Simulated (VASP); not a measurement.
Mg2Ga2O3: single point with PBE

The system is Mg2Ga2O3.

```
Mg Ga O
1.0
     3.15016   -3.48142    0.00000
     3.15016    3.48142    0.00000
     0.00000    0.00000    4.43547
Mg Ga O
2 2 3
Direct
  0.25399 0.25399 0.26218
  0.74601 0.74601 0.26218
  0.26756 0.73244 0.70878
  0.73244 0.26756 0.70878
  0.50000 0.00000 0.01205
  0.00000 0.00000 0.53397
  0.00000 0.50000 0.01205
```

| Property | Result |
| --- | --- |
| Program | VASP 6.6.1 |
| Task | single point |
| Functional | PBE |
| Potentials or basis | VASP PAW PBE potentials, release 64 (Mg, Ga_d, O) |
| Cutoff | 600 eV |
| k mesh | 3 × 3 × 3 |
| Occupations | gaussian, width 0.15 eV |
| Spin | no spin polarisation |
| Dipole correction | no |
| Further INCAR settings | ALGO = Normal; EDIFF = 1e-06; NBANDS = 33 |

The pressure is -0.3 GPa. The largest force is 0.049 eV/Å and the band gap on the k mesh is zero (bands 24 and 25 overlap by 0.48 eV).

Forces on the atoms (eV/Å):
```
Mg  -0.014  0.000 -0.047
Mg   0.014  0.000 -0.047
Ga   0.000 -0.020  0.021
Ga   0.000  0.020  0.021
O    0.000  0.000  0.049
O    0.000  0.000 -0.048
O    0.000  0.000  0.049
```

Stress tensor (GPa, compression positive):
```
-0.14  0.00  0.00
 0.00 -0.31  0.00
 0.00  0.00 -0.59
```

Levels at points of the mesh, in eV from the Fermi level:
```
           k point  band 21  band 22  band 23  band 24  band 25  band 26  band 27  band 28
(0.00, 0.00, 0.00)    -4.71    -4.46    -4.27     0.48     0.64     0.68     1.19     3.53
```

It took 38 s on 1 thread of Intel Xeon 8481C, on a shared host, peak memory 0.23 GiB.

Caveat: the k points lie up to 0.47 Å⁻¹ apart.
